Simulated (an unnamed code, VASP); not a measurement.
## Two plane-wave programs on CdTe

The input INCAR:

```
ALGO     = Normal         # electronic algorithm
EDIFF    = 1E-6           # SCF threshold, eV
ENCUT    = 520            # plane-wave cutoff, eV
GGA      = PE             # functional
ISIF     = 2              # what is computed and relaxed
ISMEAR   = -1             # smearing method
LASPH    = True           # aspherical terms in the spheres
LCHARG   = False          # write CHGCAR
LREAL    = False          # projectors in reciprocal space
LWAVE    = False          # write WAVECAR
NBANDS   = 16             # bands
NELM     = 80             # most SCF steps
PREC     = Accurate       # precision mode
SIGMA    = 0.02           # smearing width, eV
```

The input KPOINTS:

```
k-points
0
Gamma
  6 6 6
```

File POSCAR:

```
CdTe
1.0
   -0.0109331837      3.2690219309      3.2690219309
    3.2690219309     -0.0109331837      3.2690219309
    3.2690219309      3.2690219309     -0.0109331837
Cd Te
1 1
Direct
   -0.0003364828     -0.0003364828     -0.0003364828
    0.2503364828      0.2503364828      0.2503364828
```

Input for the unnamed code:

```yaml
crystal:
  lattice:
    - [-0.0109331837, 3.2690219309, 3.2690219309]
    - [3.2690219309, -0.0109331837, 3.2690219309]
    - [3.2690219309, 3.2690219309, -0.0109331837]
  atoms:
    - { symbol: Cd, position: [-0.0003364828, -0.0003364828, -0.0003364828] }
    - { symbol: Te, position: [0.2503364828, 0.2503364828, 0.2503364828] }
kpoints:
  mp_grid: { grid: [6, 6, 6] }
  band_path:
    path:
      - [0.0, 0.0, 0.0]
      - [-0.5, -0.5, 0.0]
      - [-0.375, -0.375, 0.25]
      - [-0.375, 0.0, 0.375]
      - [0.0, 0.0, 0.5]
      - [-0.5, -0.25, 0.25]
    npoints: 1
hamiltonian:
  xc: pbe
scf:
  occupations: { method: fermi_dirac, width: 0.02 }
  n_extra_bands: 4
output:
  forces: true
  stress: true
  eigenvalues: true
```

Change from the starting cell: shear_111 strain -0.5%.

Alike in both runs: task single point; functional PBE; k mesh 6 × 6 × 6; occupations fermi-dirac, width 0.02 eV; no spin polarisation.

```csv
,VASP,unnamed code
version,VASP 6.6.1,unnamed code
potentials or method,"VASP PAW PBE potentials, release 64 (Cd, Te)","plane waves, PAW"
plane-wave cutoff (eV),520,420
valence electrons in the cell,18,36
```

The unnamed code gave:

- pressure (GPa): 1.2
- traceless stress, the component that is largest in VASP (GPa): 0.06

Question: Estimate VASP's values.

Answer: Pressure (GPa): 1.3; traceless stress, the component that is largest in VASP (GPa): 0.06.

VASP's potentials hold 18 valence electrons a cell and the unnamed code's 36, so a difference there can come from the potentials and not from the codes.

Neither program's run includes spin-orbit coupling.

Time and hardware:

- unnamed code: 0.68 s of wall time on 4 threads of an AMD EPYC 9R45 (Zen 5), started by `dft run input.yaml --threads 4 --pin off --max-ram 4608MiB --backend cpu --events-out ev --progress --plain --runs-dir out`.

Each run was timed once on a host shared with other jobs, which can slow it. A time includes anything else that the run computed. The unnamed code was a development build.
